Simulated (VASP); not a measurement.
# EuSb (P6_3/mmc) in VASP: notebook

EuSb is run at these levels: PBE; tasks: single point.

All numbers are computed with VASP 6.6.1; they aren't measurements. Logs are shortened: lines on timing, memory, paths and dates and some standing lists are left out, and cuts for length are marked.

## 1. The cell of the first run

Symmetry: P6_3/mmc, No. 194, hexagonal system. Conventional cell: a = 4.817 Å, b = 4.817 Å, c = 6.499 Å, α = 90.00°, β = 90.00°, γ = 120.00°. Eu (site symmetry -6m2) has 6 Sb at 3.22 Å and 6 Eu at 4.28 Å within 4.3 Å. Sb (site symmetry -3m) has 6 Eu at 3.22 Å and 2 Sb at 3.25 Å within 4.2 Å.

## 2. Single point, PBE, collinear spin, ferromagnetic start (32.64 Å³/atom)

INCAR

```
PREC = Accurate ; ENCUT = 520
EDIFF = 1E-6 ; ISMEAR = 0
SIGMA = 0.05 ; LREAL = F
LASPH = T ; NELM = 150
ALGO = Normal ; ISIF = 2
LWAVE = F ; LCHARG = F
ISPIN = 2 ; MAGMOM = 7.4 7.4 0 0
LORBIT = 11 ; LMAXMIX = 6
GGA = PE ; NBANDS = 34
```

KPOINTS

```
Automatic mesh
0
Gamma
  8 8 6
```

POSCAR

```
EuSb
1.0
    4.8166929402      0.0000000000      0.0000000000
   -2.4083464701      4.1713784484      0.0000000000
    0.0000000000      0.0000000000      6.4987963131
Eu Sb
2 2
Direct
    0.3333333333      0.6666666667      0.2500000000
    0.6666666667      0.3333333333      0.7500000000
    0.0000000000      0.0000000000      0.0000000000
    0.0000000000      0.0000000000      0.5000000000
```

Potentials or basis: VASP PAW PBE potentials, release 64 (Eu, Sb).

The run is started by

```sh
$ cat potpaw_PBE.64/Eu/POTCAR potpaw_PBE.64/Sb/POTCAR > POTCAR
$ mpirun -np 1 vasp_std > vasp.out
```

OUTCAR:

```text
PREC = Accurate
   ENCUT = 520
   EDIFF = 1E-6
   ISMEAR = 0
   LREAL = F
   LASPH = T
   NELM = 150
   ISIF = 2
   ISPIN = 2
   LORBIT = 11
   GGA = PE

 ion  position               nearest neighbor table
   1  0.333  0.667  0.250-   3 3.22   4 3.22   3 3.22   4 3.22   3 3.22   4 3.22
   2  0.667  0.333  0.750-   3 3.22   4 3.22   3 3.22   4 3.22   3 3.22   4 3.22
   3  0.000  0.000  0.000-   1 3.22   2 3.22   1 3.22   2 3.22   2 3.22   1 3.22   4 3.25   4 3.25

   4  0.000  0.000  0.500-   1 3.22   2 3.22   1 3.22   2 3.22   2 3.22   1 3.22   3 3.25   3 3.25

  LATTYP: Found a hexagonal cell.
 ALAT       =     4.8166929402
 C/A-ratio  =     1.3492237088

  Lattice vectors:

 A1 = (   4.8166929402,   0.0000000000,   0.0000000000)
 A2 = (  -2.4083464701,   4.1713784484,   0.0000000000)
 A3 = (   0.0000000000,   0.0000000000,   6.4987963131)

Analysis of symmetry for initial positions (statically):
=====================================================================
 Subroutine PRICEL returns:
 Original cell was already a primitive cell.

 Routine SETGRP: Setting up the symmetry group for a
 hexagonal supercell.

 Subroutine GETGRP returns: Found 24 space group operations
 (whereof 12 operations were pure point group operations)
 out of a pool of 24 trial point group operations.

The static configuration has the point symmetry D_3d.
 The point group associated with its full space group is D_6h.

Analysis of symmetry for dynamics (positions and initial velocities):
=====================================================================
 Subroutine PRICEL returns:
 Original cell was already a primitive cell.

 Routine SETGRP: Setting up the symmetry group for a
 hexagonal supercell.

 Subroutine GETGRP returns: Found 24 space group operations
 (whereof 12 operations were pure point group operations)
 out of a pool of 24 trial point group operations.

The dynamic configuration has the point symmetry D_3d.
 The point group associated with its full space group is D_6h.

Analysis of structural, dynamic, and magnetic symmetry:
=====================================================================
 Subroutine PRICEL returns:
 Original cell was already a primitive cell.

 Routine SETGRP: Setting up the symmetry group for a
 hexagonal supercell.

 Subroutine GETGRP returns: Found 24 space group operations
 (whereof 12 operations were pure point group operations)
 out of a pool of 24 trial point group operations.

The overall configuration has the point symmetry D_3d.
 The point group associated with its full space group is D_6h.

 Subroutine INISYM returns: Found 24 space group operations
 (whereof 12 operations are pure point group operations),
 and found     1 'primitive' translations

----------------------------------------------------------------------------------------

                                     Primitive cell

  volume of cell :     130.5754

  direct lattice vectors                    reciprocal lattice vectors
     4.816692940  0.000000000  0.000000000     0.207611324  0.119864454  0.000000000
    -2.408346470  4.171378448  0.000000000     0.000000000  0.239728908  0.000000000
     0.000000000  0.000000000  6.498796313     0.000000000  0.000000000  0.153874649

  length of vectors
     4.816692940  4.816692940  6.498796313     0.239728908  0.239728908  0.153874649

  position of ions in fractional coordinates (direct lattice)
     0.333333333  0.666666667  0.250000000
     0.666666667  0.333333333  0.750000000
     0.000000000  0.000000000  0.000000000
     0.000000000  0.000000000  0.500000000

  ion indices of the primitive-cell ions
   primitive index   ion index
                 1           1
                 2           2
                 3           3
                 4           4

----------------------------------------------------------------------------------------

 KPOINTS: Automatic mesh

Automatic generation of k-mesh.
 Grid dimensions read from file:
 generate k-points for:    8    8    6

 Generating k-lattice:

  Cartesian coordinates                     Fractional coordinates (reciprocal lattice)
     0.025951416  0.014983057  0.000000000     0.125000000  0.000000000  0.000000000
     0.000000000  0.029966113  0.000000000     0.000000000  0.125000000  0.000000000
     0.000000000  0.000000000  0.025645775     0.000000000  0.000000000  0.166666667

  Length of vectors
     0.029966113  0.029966113  0.025645775

  Shift w.r.t. Gamma in fractional coordinates (k-lattice)
     0.000000000  0.000000000  0.000000000

 Subroutine IBZKPT returns following result:
 ===========================================

 Found     40 irreducible k-points:

 Following reciprocal coordinates:
            Coordinates               Weight
  0.000000  0.000000  0.000000      1.000000
  0.125000  0.000000  0.000000      6.000000
  0.250000  0.000000  0.000000      6.000000
  0.375000  0.000000  0.000000      6.000000
  0.500000  0.000000  0.000000      3.000000
  0.125000  0.125000  0.000000      6.000000
[... 16 lines left out ...]
  0.250000  0.000000  0.333333     12.000000
  0.375000  0.000000  0.333333     12.000000
 [... further k-points ...]
   k-points           NKPTS =     40   k-points in BZ     NKDIM =     40   number of bands    NBANDS=     34
   number of dos      NEDOS =    301   number of ions     NIONS =      4
   total plane-waves  NPLWV =  62208
   dimension x,y,z NGX =    36 NGY =   36 NGZ =   48
   dimension x,y,z NGXF=    72 NGYF=   72 NGZF=   96
   ions per type =               2   2
   NGX,Y,Z   is equivalent  to a cutoff of  12.43, 12.43, 12.28 a.u.
   NGXF,Y,Z  is equivalent  to a cutoff of  24.85, 24.85, 24.56 a.u.
 SYSTEM =  unknown system
   PREC   = accura    normal or accurate (medium, high low for compatibility)
   ISTART =      0    job   : 0-new  1-cont  2-samecut
   ICHARG =      2    charge: 1-file 2-atom 10-const
   ISPIN  =      2    spin polarized calculation?
   LNONCOLLINEAR =      F non collinear calculations
   LSORBIT =      F    spin-orbit coupling
   LASPH  =      T    aspherical Exc in radial PAW
   ENCUT  =  520.0 eV  38.22 Ry    6.18 a.u.   8.96  8.96 12.08*2*pi/ulx,y,z
   NELM   =    150;   NELMIN=  2; NELMDL= -5     # of ELM steps
   EDIFF  = 0.1E-05   stopping-criterion for ELM
   LREAL  =      F    real-space projection
   EDIFFG = 0.1E-04   stopping-criterion for IOM
   NSW    =      0    number of steps for IOM
   IBRION =     -1    ionic relax: 0-MD 1-quasi-New 2-CG
   NFREE  =      0    steps in history (QN), initial steepest desc. (CG)
   ISIF   =      2    stress and relaxation
   ISYM   =      2    0-nonsym 1-usesym 2-fastsym
   POTIM  = 0.5000    time-step for ionic-motion
   TEBEG  =    0.0;   TEEND  =   0.0 temperature during run
   PSTRESS=    0.0 pullay stress
   NELECT =      44.0000    total number of electrons
   NUPDOWN=      -1.0000    fix difference up-down
   EMIN   =  10.00;   EMAX   =-10.00  energy-range for DOS
   EFERMI =   0.00;   METHOD = LEGACY
   ISMEAR =     0;   SIGMA  =   0.05  broadening in eV -4-tet -1-fermi 0-gaus
   EFERMI_NEDOS =   21; number of points for ismear=-14 and -15
   IALGO  =     38    algorithm
   IMIX   =      4    mixing-type and parameters
     AMIX     =   0.40;   BMIX     =  1.00
     AMIX_MAG =   1.60;   BMIX_MAG =  1.00
  volume/ion in A,a.u.               =      32.64       220.29
  Fermi-wavevector in a.u.,A,eV,Ry     =   1.139214  2.152802 17.657750  1.297808
  Thomas-Fermi vector in A             =   2.275917
   LORBIT       =     11    0 simple, 1 ext, 2 COOP (PROOUT), +10 PAW based schemes
   GGA     = PE    functional components
   LHFCALC =     F    Hartree Fock is set to
   AEXX    =    0.0000 exact exchange contribution
   IVDW    =     0    specifies the selected vdW correction
   LEPSILON=     F    determine dielectric tensor
   LRPA    =     F    only Hartree local field effects (RPA)
 spin polarized calculation
 Gauss-broadening in eV      SIGMA  =   0.05
  energy-cutoff  :      520.00
  volume of cell :      130.58
 maximum number of plane-waves:      3540
 NGX is ok and might be reduce to    36

 number of electron      43.9999997 magnetization      13.6665664

 Free energy of the ion-electron system (eV)
  ---------------------------------------------------
  ext. energy  EPLUGINS =         0.00000000
  ---------------------------------------------------
  free energy    TOTEN  =       -35.17925695 eV

  energy without entropy =      -35.17125879  energy(sigma->0) =      -35.17525787

 E-fermi :   4.3646     XC(G=0):  -9.4278

 val. band max:        4.3603879889   @ k =   0.1250   0.0000   0.3333
 cond. band min:       4.3648898315   @ k =   0.1250   0.1250   0.5000
 fundamental gap:      0.0045018426
 Fermi energy:         4.3646471514

 spin component 1

 k-point     1 :       0.0000    0.0000    0.0000
  band No.  band energies     occupation
      1     -36.8501      1.00000
      2     -36.8404      1.00000
      3     -15.6975      1.00000
      4     -15.6233      1.00000
      5     -15.6233      1.00000
      6     -15.5950      1.00000
[... 26 lines left out ...]
     33       6.0307      0.00000
     34       6.0307      0.00000

 k-point     2 :       0.1250    0.0000    0.0000
  band No.  band energies     occupation
      1     -36.8495      1.00000
      2     -36.8405      1.00000
      3     -15.6893      1.00000
      4     -15.6354      1.00000
      5     -15.6303      1.00000
      6     -15.6028      1.00000
[... 26 lines left out ...]
     33       6.4182      0.00000
     34       6.5212      0.00000
[... 775 lines left out ...]
     33       6.6223      0.00000
     34       7.4431      0.00000

 k-point    24 :       0.3750    0.0000    0.3333
  band No.  band energies     occupation
      1     -36.8452      1.00000
      2     -36.8428      1.00000
      3     -15.7058      1.00000
      4     -15.6766      1.00000
      5     -15.6378      1.00000
      6     -15.6033      1.00000
[... 26 lines left out ...]
     33       6.9654      0.00000
     34       7.4529      0.00000

 [... further k-points ...]

 spin component 2

 k-point     1 :       0.0000    0.0000    0.0000
  band No.  band energies     occupation
      1     -33.8041      1.00000
      2     -33.7907      1.00000
      3     -13.5601      1.00000
      4     -13.4331      1.00000
      5     -13.4331      1.00000
      6     -13.3986      1.00000
[... 26 lines left out ...]
     33       9.1220      0.00000
     34       9.1220      0.00000

 k-point     2 :       0.1250    0.0000    0.0000
  band No.  band energies     occupation
      1     -33.8034      1.00000
      2     -33.7908      1.00000
      3     -13.5478      1.00000
      4     -13.4528      1.00000
      5     -13.4439      1.00000
      6     -13.4109      1.00000
[... 26 lines left out ...]
     33       9.1417      0.00000
     34       9.1486      0.00000
[... 775 lines left out ...]
     33       9.0336      0.00000
     34       9.0993      0.00000

 k-point    24 :       0.3750    0.0000    0.3333
  band No.  band energies     occupation
      1     -33.7973      1.00000
      2     -33.7939      1.00000
      3     -13.5646      1.00000
      4     -13.5208      1.00000
      5     -13.4565      1.00000
      6     -13.4088      1.00000
[... 26 lines left out ...]
     33       9.0110      0.00000
     34       9.0560      0.00000

 [... further k-points ...]
[... 5 lines left out ...]
  --------------------------------------------------------------------------------------
  -------------------------------------------------------------------------------------
  Total        1.6869403      1.6869403      1.8804440     -0.0000000      0.0000000      0.0000000
  in kB       20.6989736     20.6989736     23.0732889     -0.0000000      0.0000000      0.0000000
  external PRESSURE =      21.4904120 kB  Pullay stress =       0.0000000 kB

 VOLUME and BASIS-vectors are now :
 -----------------------------------------------------------------------------
  energy-cutoff  :      520.00
  volume of cell :      130.58
      direct lattice vectors                 reciprocal lattice vectors
     4.816692940  0.000000000  0.000000000     0.207611324  0.119864454  0.000000000
    -2.408346470  4.171378448  0.000000000     0.000000000  0.239728908  0.000000000
     0.000000000  0.000000000  6.498796313     0.000000000  0.000000000  0.153874649

 POSITION                                       TOTAL-FORCE (eV/Angst)
 -----------------------------------------------------------------------------------
     -0.00000      2.78092      1.62470        -0.000000      0.000000      0.000000
      2.40835      1.39046      4.87410         0.000000     -0.000000     -0.000000
      0.00000      0.00000      0.00000        -0.000000      0.000000     -0.000000
      0.00000      0.00000      3.24940        -0.000000      0.000000     -0.000000
 -----------------------------------------------------------------------------------
    total drift:                               -0.000000      0.000000     -0.000000

  FREE ENERGIE OF THE ION-ELECTRON SYSTEM (eV)
  ---------------------------------------------------
  free  energy   TOTEN  =       -35.1792569517 eV

  energy  without entropy=      -35.1712587888  energy(sigma->0) =      -35.17525787

 total charge

# of ion       s       p       d       f       tot
--------------------------------------------------
    1        2.038   5.745   0.362   6.590  14.735
    2        2.038   5.745   0.362   6.590  14.735
    3        1.137   1.367   0.018   0.000   2.522
    4        1.137   1.367   0.018   0.000   2.522
--------------------------------------------------
tot          6.350  14.225   0.760  13.179  34.514

 magnetization (x)

# of ion       s       p       d       f       tot
--------------------------------------------------
    1       -0.012  -0.112   0.077   6.563   6.516
    2       -0.012  -0.112   0.077   6.563   6.516
    3       -0.008  -0.046   0.004   0.000  -0.050
    4       -0.008  -0.046   0.004   0.000  -0.050
--------------------------------------------------
tot         -0.040  -0.316   0.162  13.127  12.932
```

It took 12 min on 1 thread of Intel Xeon Platinum 8488C (Sapphire Rapids), shared host; peak memory 0.48 GiB.

What came out:

```yaml
Free_energy: -35.1793 eV
Pressure: 2.1 GPa
Net_moment: 13.67 μB per cell
Site_moments: Eu +6.52; Sb -0.05 μB
Valence_electrons_inside_the_program's_atomic_spheres: Eu 14.73; Sb 2.52
```

Stress tensor (GPa, compression positive):
```
2.07 0.00 0.00
0.00 2.07 0.00
0.00 0.00 2.31
```

Caveat: spin-orbit coupling is left out, which moves the levels of the heavy elements; semilocal functionals describe open f shells poorly, which spoils levels, moments and volumes.

(Continued in part 2 of 2.)
